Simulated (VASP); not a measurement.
# RaSe (Pm-3m) in VASP: a series of runs, part 2 of 2

VASP 6.6.1.

## Step 4: Single point, PBE (37.64 Å³/atom)

This run uses another cell than the first one, of 37.64 Å³/atom.

INCAR

```
SYSTEM = RaSe
PREC = Accurate
ENCUT = 520
EDIFF = 1E-6
ISMEAR = 0
SIGMA = 0.05
LREAL = .False.
LASPH = .True.
NELM = 80
ALGO = Fast
ISIF = 2
LWAVE = .False.
LCHARG = .False.
GGA = PE
NBANDS = 15
```

KPOINTS

```
Automatic mesh
0
Gamma
  8 8 8
  0 0 0
```

POSCAR

```
RaSe
1.0
    4.2223814433      0.0000000000      0.0000000000
    0.0000000000      4.2223814433      0.0000000000
    0.0000000000      0.0000000000      4.2223814433
Ra Se
1 1
Direct
    0.0000000000      0.0000000000      0.0000000000
    0.5000000000      0.5000000000      0.5000000000
```

Potentials or basis: VASP PAW PBE potentials, release 64 (Ra_sv, Se).

Launch:

```sh
cat potpaw_PBE.64/Ra_sv/POTCAR potpaw_PBE.64/Se/POTCAR > POTCAR
mpirun -np 1 vasp_std > vasp.out
```

OUTCAR:

```text
SYSTEM = RaSe
   PREC = Accurate
   ENCUT = 520
   EDIFF = 1E-6
   ISMEAR = 0
   LREAL = .False.
   LASPH = .True.
   NELM = 80
   ISIF = 2
   GGA = PE

 ion  position               nearest neighbor table
   1  0.000  0.000  0.000-
   2  0.500  0.500  0.500-

  LATTYP: Found a simple cubic cell.
 ALAT       =     4.2223814433

  Lattice vectors:

 A1 = (   4.2223814433,   0.0000000000,   0.0000000000)
 A2 = (   0.0000000000,   4.2223814433,   0.0000000000)
 A3 = (   0.0000000000,   0.0000000000,   4.2223814433)

Analysis of symmetry for initial positions (statically):
=====================================================================
 Subroutine PRICEL returns:
 Original cell was already a primitive cell.

 Routine SETGRP: Setting up the symmetry group for a
 simple cubic supercell.

 Subroutine GETGRP returns: Found 48 space group operations
 (whereof 48 operations were pure point group operations)
 out of a pool of 48 trial point group operations.

The static configuration has the point symmetry O_h .

Analysis of symmetry for dynamics (positions and initial velocities):
=====================================================================
 Subroutine PRICEL returns:
 Original cell was already a primitive cell.

 Routine SETGRP: Setting up the symmetry group for a
 simple cubic supercell.

 Subroutine GETGRP returns: Found 48 space group operations
 (whereof 48 operations were pure point group operations)
 out of a pool of 48 trial point group operations.

The dynamic configuration has the point symmetry O_h .

 Subroutine INISYM returns: Found 48 space group operations
 (whereof 48 operations are pure point group operations),
 and found     1 'primitive' translations

----------------------------------------------------------------------------------------

                                     Primitive cell

  volume of cell :      75.2787

  direct lattice vectors                    reciprocal lattice vectors
[... 118 lines left out ...]
 non-spin polarized calculation
 RMM-DIIS sequential band-by-band and
 Gauss-broadening in eV      SIGMA  =   0.05
  energy-cutoff  :      520.00
  volume of cell :       75.28
 maximum number of plane-waves:      2048
 NGX is ok and might be reduce to    32
   NGX = 15   NGY = 15   NGZ = 15

 number of electron      15.9999997 magnetization

 Free energy of the ion-electron system (eV)
  ---------------------------------------------------
  ext. energy  EPLUGINS =         0.00000000
  ---------------------------------------------------
  free energy    TOTEN  =        -8.30216976 eV

  energy without entropy =       -8.30216976  energy(sigma->0) =       -8.30216976

 E-fermi :   3.0605     XC(G=0):  -8.8110

 val. band max:        2.8108401427   @ k =   0.5000   0.5000   0.0000
 cond. band min:       4.5527762021   @ k =   0.0000   0.0000   0.0000
 fundamental gap:      1.7419360594
 Fermi energy:         3.0605434765

 k-point     1 :       0.0000    0.0000    0.0000
  band No.  band energies     occupation
      1     -26.6212      2.00000
      2      -8.2943      2.00000
      3      -8.0941      2.00000
      4      -8.0941      2.00000
      5      -8.0941      2.00000
      6       2.7129      2.00000
      7       2.7129      2.00000
      8       2.7129      2.00000
      9       4.5528      0.00000
     10       4.6089      0.00000
     11       4.6089      0.00000
     12       9.2778      0.00000
     13       9.2778      0.00000
     14       9.2778      0.00000
[... 401 lines left out ...]
      2      -8.8060      2.00000
      3      -8.5677      2.00000
      4      -8.0520      2.00000
      5      -7.7982      2.00000
      6       1.2992      2.00000
      7       1.5159      2.00000
      8       2.3654      2.00000
      9       5.3255      0.00000
     10       6.5612      0.00000
     11       7.4651      0.00000
     12       7.8004      0.00000
     13       9.2984      0.00000
     14      10.4198      0.00000
     15      11.1594      0.00000

 [... further k-points ...]

------------------------ aborting loop because EDIFF is reached ----------------------------------------

  FORCE on cell =-STRESS in cart. coord.  units (eV):
  Direction    XX          YY          ZZ          XY          YZ          ZX
  --------------------------------------------------------------------------------------
  -------------------------------------------------------------------------------------
  Total       -1.2926367     -1.2926367     -1.2926367      0.0000000      0.0000000      0.0000000
  in kB      -27.5115251    -27.5115251    -27.5115251      0.0000000      0.0000000      0.0000000
  external PRESSURE =     -27.5115251 kB  Pullay stress =       0.0000000 kB

 VOLUME and BASIS-vectors are now :
 -----------------------------------------------------------------------------
  energy-cutoff  :      520.00
  volume of cell :       75.28
      direct lattice vectors                 reciprocal lattice vectors
     4.222381443  0.000000000  0.000000000     0.236833174  0.000000000  0.000000000
     0.000000000  4.222381443  0.000000000     0.000000000  0.236833174  0.000000000
     0.000000000  0.000000000  4.222381443     0.000000000  0.000000000  0.236833174

 POSITION                                       TOTAL-FORCE (eV/Angst)
 -----------------------------------------------------------------------------------
      0.00000      0.00000      0.00000         0.000000      0.000000      0.000000
      2.11119      2.11119      2.11119         0.000000      0.000000      0.000000
 -----------------------------------------------------------------------------------
    total drift:                                0.000000      0.000000     -0.000000

  FREE ENERGIE OF THE ION-ELECTRON SYSTEM (eV)
  ---------------------------------------------------
  free  energy   TOTEN  =        -8.3021697574 eV

  energy  without entropy=       -8.3021697574  energy(sigma->0) =       -8.30216976
```

OSZICAR:

```text
N       E                     dE             d eps       ncg     rms          rms(c)
DAV:   1     0.104162037652E+03    0.10416E+03   -0.60380E+03  1050   0.904E+02
DAV:   2     0.286819199201E+00   -0.10388E+03   -0.96851E+02  1315   0.182E+02
DAV:   3    -0.851814199153E+01   -0.88050E+01   -0.86837E+01  1533   0.581E+01
DAV:   4    -0.874767932329E+01   -0.22954E+00   -0.22930E+00  1569   0.112E+01
DAV:   5    -0.875718603357E+01   -0.95067E-02   -0.95065E-02  1718   0.158E+00    0.718E+00
RMM:   6    -0.832699924725E+01    0.43019E+00   -0.48017E-01  1117   0.246E+00    0.515E+00
RMM:   7    -0.830274126121E+01    0.24258E-01   -0.30965E-01  1220   0.194E+00    0.330E+00
RMM:   8    -0.830963634651E+01   -0.68951E-02   -0.75620E-02  1182   0.143E+00    0.143E+00
RMM:   9    -0.830199706816E+01    0.76393E-02   -0.19214E-02  1343   0.641E-01    0.495E-01
RMM:  10    -0.830306281142E+01   -0.10657E-02   -0.54909E-03  1463   0.307E-01    0.362E-01
RMM:  11    -0.830215846210E+01    0.90435E-03   -0.13692E-03  1338   0.183E-01    0.102E-01
RMM:  12    -0.830216509215E+01   -0.66300E-05   -0.32477E-04  1521   0.806E-02    0.420E-02
RMM:  13    -0.830216737318E+01   -0.22810E-05   -0.66890E-05  1580   0.449E-02    0.372E-02
RMM:  14    -0.830216956643E+01   -0.21932E-05   -0.21256E-05  1522   0.193E-02    0.127E-02
RMM:  15    -0.830216975739E+01   -0.19097E-06   -0.53693E-06  1310   0.112E-02
   1 F= -.83021698E+01 E0= -.83021698E+01  d E =-.243577E-14
```

stdout:

```text
POSCAR found type information on POSCAR RaSe
 POSCAR found :  2 types and       2 ions
 scaLAPACK will be used
 LDA part: xc-table for (Slater+PW92), standard interpolation
 POSCAR, INCAR and KPOINTS ok, starting setup
 FFT: planning ... GRIDC
 FFT: planning ... GRID_SOFT
 FFT: planning ... GRID
 WAVECAR not read
 entering main loop
```

Run time: 39 s. Hardware: 1 thread of AMD EPYC 7R43 (Zen 3), shared host; peak memory 0.18 GiB.

Results:

- Free energy: -8.3022 eV
- Pressure: -2.8 GPa
- Band gap on the k mesh: 1.74 eV (least direct gap 1.84 eV)

Caveat: spin-orbit coupling is left out, which moves the levels of the heavy elements.

## Step 5: The runs side by side

```csv
cell,gap on the mesh (eV),pressure (GPa)
"a = 4.253 Å, 2 atoms",1.64,-3.3
"a = 4.093 Å, 2 atoms",1.71,0.0
"a = 4.222 Å, 2 atoms",1.74,-2.8
```

Alike in all rows: task single point; level PBE; potentials or basis VASP PAW PBE potentials, release 64 (Ra_sv, Se); no spin polarisation; k mesh 8 × 8 × 8; cutoff (eV) 520; smearing gaussian 0.05 eV.

Caveats: spin-orbit coupling is left out, which moves the levels of the heavy elements; the cell stands under tension (at least some runs).

Total energies depend on the potentials used, so only differences within one code and one set of settings carry meaning.
